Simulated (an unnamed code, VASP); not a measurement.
ZnCd2S3: VASP beside the unnamed code

INCAR

```
  ALGO = Normal
  EDIFF = 1E-6
  ENCUT = 520
  GGA = PE
  ISIF = 2
  ISMEAR = 0
  LASPH = T
  LCHARG = T
  LELF = T
  LREAL = F
  LVHAR = T
  LWAVE = F
  NBANDS = 66
  NELM = 80
  PREC = Accurate
  SIGMA = 0.1
```

The input KPOINTS:

```
k-points
0
Gamma
  6 6 1
```

File POSCAR:

```
ZnCd2S3
1.0
    4.0674219039     -0.0000000289      0.0000000000
   -2.0337109269      3.5224907111      0.0000000000
    0.0000000000      0.0000000000     20.1248379000
Zn Cd S
2 4 6
Direct
    0.0000000000      0.0000000000      0.9999830000
    0.0000000000      0.0000000000      0.4999830000
    0.3333333333      0.6666666667      0.1638480000
    0.6666666667      0.3333333333      0.6638480000
    0.6666666667      0.3333333333      0.3382290000
    0.3333333333      0.6666666667      0.8382290000
    0.0000000000      0.0000000000      0.1169010000
    0.0000000000      0.0000000000      0.6169010000
    0.3333333333      0.6666666667      0.2905770000
    0.6666666667      0.3333333333      0.7905770000
    0.6666666667      0.3333333333      0.4654620000
    0.3333333333      0.6666666667      0.9654620000
```

Input for the unnamed code:

```yaml
crystal:
  lattice:
    - [4.0674219039, -2.89e-08, 0.0]
    - [-2.0337109269, 3.5224907111, 0.0]
    - [0.0, 0.0, 20.1248379]
  atoms:
    - { symbol: Zn, position: [0.0, 0.0, 0.999983] }
    - { symbol: Zn, position: [0.0, 0.0, 0.499983] }
    - { symbol: Cd, position: [0.3333333333, 0.6666666667, 0.163848] }
    - { symbol: Cd, position: [0.6666666667, 0.3333333333, 0.663848] }
    - { symbol: Cd, position: [0.6666666667, 0.3333333333, 0.338229] }
    - { symbol: Cd, position: [0.3333333333, 0.6666666667, 0.838229] }
    - { symbol: S, position: [0.0, 0.0, 0.116901] }
    - { symbol: S, position: [0.0, 0.0, 0.616901] }
    - { symbol: S, position: [0.3333333333, 0.6666666667, 0.290577] }
    - { symbol: S, position: [0.6666666667, 0.3333333333, 0.790577] }
    - { symbol: S, position: [0.6666666667, 0.3333333333, 0.465462] }
    - { symbol: S, position: [0.3333333333, 0.6666666667, 0.965462] }
basis:
  ecutwfc: 420
kpoints:
  mp_grid: { grid: [6, 6, 1] }
hamiltonian:
  xc: pbe
scf:
  occupations: { method: gaussian, width: 0.1 }
  lower_state_search: "off"
output:
  forces: true
  stress: true
  eigenvalues: true
```

Alike in both runs: task single point; functional PBE; k mesh 6 × 6 × 1; occupations gaussian, width 0.1 eV; no spin polarisation.

|  | VASP | unnamed code |
| --- | --- | --- |
| version | VASP 6.6.1 | unnamed code |
| potentials or method | VASP PAW PBE potentials, release 64 (Zn, Cd, S) | scalar-relativistic, plane waves, PAW |
| plane-wave cutoff (eV) | 520 | 420 |
| valence electrons in the cell | 108 | 140 |

```tsv
	VASP	unnamed code	unnamed code less VASP
gap on the k mesh at the Fermi level (eV)	1.18	1.18	-0.001
least direct gap on the mesh (eV)	1.18	1.18	-0.001
pressure (GPa)	0.3	0.0	-0.27
rms of the force components (eV/Å)	0.009	0.003	-0.0061
```

Atom by atom the forces differ by 0.007 eV/Å (rms over components). The functional is the same, so the differences come from potentials, cutoffs and numerics. VASP's potentials hold 108 valence electrons a cell and the unnamed code's 140, so a difference there can come from the potentials and not from the codes.

How long it took:

- unnamed code: 7 s of wall time on 4 threads of an Arm Neoverse N1, started by `dft run input.yaml --threads 4 --pin off --max-ram 8192MiB --backend cpu --events-out ev --progress --plain --runs-dir out`.

Each run was timed once on a host shared with other jobs, which can slow it. A time includes anything else that the run computed. The unnamed code was a development build. These times show the scale of the cost.
